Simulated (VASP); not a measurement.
# Al2O3 (R3m) in VASP: a series of runs, part 2 of 2

VASP 6.6.1. The steps go on from the part before.

## Step 3: Single point, PBE

This run uses another cell than the first one, of 9.00 Å³/atom.

Input file INCAR:

```
SYSTEM = Al2O3
PREC     = Accurate       ! precision mode
ENCUT    = 600            ! plane-wave cutoff, eV
EDIFF    = 1E-6           ! SCF threshold, eV
ISMEAR   = -1             ! smearing method
SIGMA    = 0.05           ! smearing width, eV
LREAL    = .False.        ! projectors in reciprocal space
LASPH    = .True.         ! aspherical terms in the spheres
NELM     = 120            ! most SCF steps
ALGO     = Normal         ! electronic algorithm
ISIF     = 2              ! what is computed and relaxed
LWAVE    = .False.        ! write WAVECAR
LCHARG   = .False.        ! write CHGCAR
GGA      = PE             ! functional
NBANDS   = 20             ! bands
GGA_COMPAT= .False.
```

Input file KPOINTS:

```
regular mesh
0
Gamma
  9 9 9
  0 0 0
```

Input file POSCAR:

```
Al2O3
1.0
    1.5008432480      0.8665122532      5.7667137800
   -1.5008432480      0.8665122532      5.7667137800
    0.0000000000     -1.7330245065      5.7667137800
Al O
2 3
Direct
    0.3067405060      0.3067405060      0.3067405060
    0.8070383568      0.8070383568      0.8070383568
    0.1936493662      0.1936493662      0.1936493662
    0.4177710131      0.4177710131      0.4177710131
    0.9717997379      0.9717997379      0.9717997379
```

Potentials or basis: VASP PAW PBE potentials, release 64 (Al, O).

The run is started by

```
> cat potpaw_PBE.64/Al/POTCAR potpaw_PBE.64/O/POTCAR > POTCAR
> mpirun -np 1 vasp_std > vasp.out
```

OUTCAR:

```text
SYSTEM = Al2O3
   PREC = Accurate
   ENCUT = 600
   EDIFF = 1E-6
   ISMEAR = -1
   LREAL = .False.
   LASPH = .True.
   NELM = 120
   ISIF = 2
   GGA = PE

 ion  position               nearest neighbor table
   1  0.307  0.307  0.307-   5 1.73   5 1.73   5 1.73   4 1.92   3 1.96   2 3.36   2 3.36   2 3.36

   2  0.807  0.807  0.807-   3 1.96   3 1.96   3 1.96   4 1.98   4 1.98   4 1.98   1 3.36   1 3.36
                             1 3.36
   3  0.194  0.194  0.194-   1 1.96   2 1.96   2 1.96   2 1.96
   4  0.418  0.418  0.418-   1 1.92   2 1.98   2 1.98   2 1.98
   5  0.972  0.972  0.972-   1 1.73   1 1.73   1 1.73

  LATTYP: Found a trigonal (rhomboedric) cell.
 ALAT       =     6.0214916558
 COS(alpha) =     0.8757511181

  Lattice vectors:

 A1 = (   1.5008432480,   0.8665122532,   5.7667137800)
 A2 = (  -1.5008432480,   0.8665122532,   5.7667137800)
 A3 = (   0.0000000000,  -1.7330245065,   5.7667137800)

Analysis of symmetry for initial positions (statically):
=====================================================================
 Subroutine PRICEL returns:
[... 177 lines left out ...]

 val. band max:        6.3293558404   @ k =   0.0000   0.0000   0.0000
 cond. band min:      10.6338633726   @ k =   0.0000   0.0000   0.0000
 fundamental gap:      4.3045075322
 Fermi energy:         7.2583245071

 k-point     1 :       0.0000    0.0000    0.0000
  band No.  band energies     occupation
      1     -13.5205      2.00000
      2     -11.7510      2.00000
      3     -10.6153      2.00000
      4       1.2910      2.00000
      5       1.8720      2.00000
      6       2.4479      2.00000
[... 541 lines left out ...]
     19      19.7324      0.00000
     20      21.5982      0.00000

 [... further k-points ...]

------------------------ aborting loop because EDIFF is reached ----------------------------------------

  FORCE on cell =-STRESS in cart. coord.  units (eV):
  Direction    XX          YY          ZZ          XY          YZ          ZX
  --------------------------------------------------------------------------------------
  -------------------------------------------------------------------------------------
  Total        2.1543066      2.1543066      1.8386421      0.0000000     -0.0000000      0.0000000
  in kB       76.7058351     76.7058351     65.4663431      0.0000000     -0.0000000      0.0000000
  external PRESSURE =      72.9593378 kB  Pullay stress =       0.0000000 kB

 VOLUME and BASIS-vectors are now :
 -----------------------------------------------------------------------------
  energy-cutoff  :      600.00
  volume of cell :       45.00
      direct lattice vectors                 reciprocal lattice vectors
     1.500843248  0.866512253  5.766713780     0.333146050  0.192341962  0.057802996
    -1.500843248  0.866512253  5.766713780    -0.333146050  0.192341962  0.057802996
     0.000000000 -1.733024507  5.766713780     0.000000000 -0.384683923  0.057802996

 POSITION                                       TOTAL-FORCE (eV/Angst)
 -----------------------------------------------------------------------------------
      0.00000     -0.00000      5.30665         0.000000      0.000000     -0.008354
      0.00000     -0.00000     13.96188         0.000000      0.000000     -0.002255
      0.00000     -0.00000      3.35016         0.000000     -0.000000      0.000476
      0.00000     -0.00000      7.22750         0.000000     -0.000000      0.006441
      0.00000     -0.00000     16.81227         0.000000     -0.000000      0.003692
 -----------------------------------------------------------------------------------
    total drift:                               -0.000000     -0.000000     -0.000137

  FREE ENERGIE OF THE ION-ELECTRON SYSTEM (eV)
  ---------------------------------------------------
  free  energy   TOTEN  =       -36.9234795893 eV

  energy  without entropy=      -36.9234795893  energy(sigma->0) =      -36.92347959
```

OSZICAR:

```text
N       E                     dE             d eps       ncg     rms          rms(c)
DAV:   1     0.934739968291E+02    0.93474E+02   -0.13591E+04  3400   0.125E+03
DAV:   2    -0.364421898827E+02   -0.12992E+03   -0.12663E+03  3984   0.255E+02
DAV:   3    -0.415444060931E+02   -0.51022E+01   -0.50868E+01  4476   0.501E+01
DAV:   4    -0.415720254109E+02   -0.27619E-01   -0.27616E-01  4160   0.410E+00
DAV:   5    -0.415723007513E+02   -0.27534E-03   -0.27534E-03  4428   0.405E-01    0.131E+01
DAV:   6    -0.369286180751E+02    0.46437E+01   -0.14220E+01  3872   0.265E+01    0.464E+00
DAV:   7    -0.369217063360E+02    0.69117E-02   -0.36413E-01  4020   0.404E+00    0.245E+00
DAV:   8    -0.369188174198E+02    0.28889E-02   -0.32386E-02  4124   0.187E+00    0.774E-01
DAV:   9    -0.369229287051E+02   -0.41113E-02   -0.11122E-02  4180   0.899E-01    0.210E-01
DAV:  10    -0.369235302875E+02   -0.60158E-03   -0.11940E-03  4012   0.255E-01    0.643E-02
DAV:  11    -0.369234707082E+02    0.59579E-04   -0.14613E-04  4336   0.112E-01    0.350E-02
DAV:  12    -0.369234796371E+02   -0.89290E-05   -0.53039E-05  3960   0.597E-02    0.722E-03
DAV:  13    -0.369234795893E+02    0.47791E-07   -0.38578E-06  4400   0.179E-02
   1 F= -.36923480E+02 E0= -.36923480E+02  d E =-.359130E-10
```

Wall time 2 min (1 thread of Intel Xeon 6975P-C (Granite Rapids), shared host); peak memory 0.33 GiB.

Results:

- Free energy: -36.9235 eV
- Pressure: 7.3 GPa
- Largest force: 0.008 eV/Å
- Band gap on the k mesh: 4.30 eV

Forces on the atoms (eV/Å):
```
Al   0.000  0.000 -0.008
Al   0.000  0.000 -0.002
O    0.000  0.000  0.000
O    0.000  0.000  0.006
O    0.000  0.000  0.004
```

Levels at points of the mesh, in eV from the valence-band top:
| k point | band 9 | band 10 | band 11 | band 12 | band 13 | band 14 | band 15 | band 16 |
| --- | --- | --- | --- | --- | --- | --- | --- | --- |
| (0.00, 0.00, 0.00) | -1.90 | -1.02 | -1.02 | 0.00 | 4.30 | 7.71 | 7.87 | 12.55 |

Caveat: the cell stands under pressure; an odd mesh through Γ misses points on the zone boundary, where band edges can lie.

## Step 4: Single point, PBE

This run uses another cell than the first one, of 9.09 Å³/atom.

Input file INCAR:

```
ALGO = Normal
EDIFF = 1E-6
ENCUT = 600
GGA = PE
GGA_COMPAT = False
ISIF = 2
ISMEAR = -1
LASPH = True
LCHARG = False
LREAL = False
LWAVE = False
NBANDS = 20
NELM = 120
PREC = Accurate
SIGMA = 0.05
```

Input file KPOINTS:

```
k-points
0
Gamma
  9 9 9
```

Input file POSCAR:

```
Al2O3
1.0
    1.5008432480      0.8665122532      5.8243809178
   -1.5008432480      0.8665122532      5.8243809178
    0.0000000000     -1.7330245065      5.8243809178
Al O
2 3
Direct
    0.3068019380      0.3068019380      0.3068019380
    0.8069530828      0.8069530828      0.8069530828
    0.1936659590      0.1936659590      0.1936659590
    0.4177146125      0.4177146125      0.4177146125
    0.9718633876      0.9718633876      0.9718633876
```

The run is started by

```
> cat potpaw_PBE.64/Al/POTCAR potpaw_PBE.64/O/POTCAR > POTCAR
> mpirun -np 1 vasp_std > vasp.out
```

Wall time 2.8 min (1 thread of Intel Xeon 6975P-C (Granite Rapids), shared host); peak memory 0.35 GiB.

The run converged. Its results:

- Free energy: -36.9375 eV
- Pressure: 5.2 GPa
- Band gap on the k mesh: 4.25 eV

Forces on the atoms (eV/Å):
```
Al   0.000  0.000 -0.002
Al   0.000  0.000  0.001
O    0.000  0.000 -0.002
O    0.000  0.000  0.003
O    0.000  0.000  0.001
```

Stress tensor (GPa, compression positive):
```
6.59 0.00 0.00
0.00 6.59 0.00
0.00 0.00 2.42
```

Levels at points of the mesh, in eV from the valence-band top:
| k point | band 8 | band 9 | band 10 | band 11 | band 12 | band 13 | band 14 | band 15 | band 16 | band 17 |
| --- | --- | --- | --- | --- | --- | --- | --- | --- | --- | --- |
| (0.00, 0.00, 0.00) | -1.80 | -1.80 | -0.95 | -0.95 | 0.00 | 4.25 | 7.68 | 7.83 | 12.55 | 12.55 |

Caveat: the cell stands under pressure; an odd mesh through Γ misses points on the zone boundary, where band edges can lie.

## Step 5: The runs side by side

| cell | gap on the mesh (eV) | pressure (GPa) |
| --- | --- | --- |
| a = 5.966 Å, angles 29.1°, 5 atoms | 4.35 | 9.5 |
| a = 6.021 Å, angles 28.9°, 5 atoms | 4.30 | 7.3 |
| a = 6.077 Å, angles 28.6°, 5 atoms | 4.25 | 5.2 |

Alike in all rows: task single point; level PBE; potentials or basis VASP PAW PBE potentials, release 64 (Al, O); no spin polarisation; k mesh 9 × 9 × 9; cutoff (eV) 600; smearing fermi-dirac 0.05 eV.

Caveats: the cell stands under pressure; an odd mesh through Γ misses points on the zone boundary, where band edges can lie.

Total energies depend on the potentials used, so only differences within one code and one set of settings carry meaning.
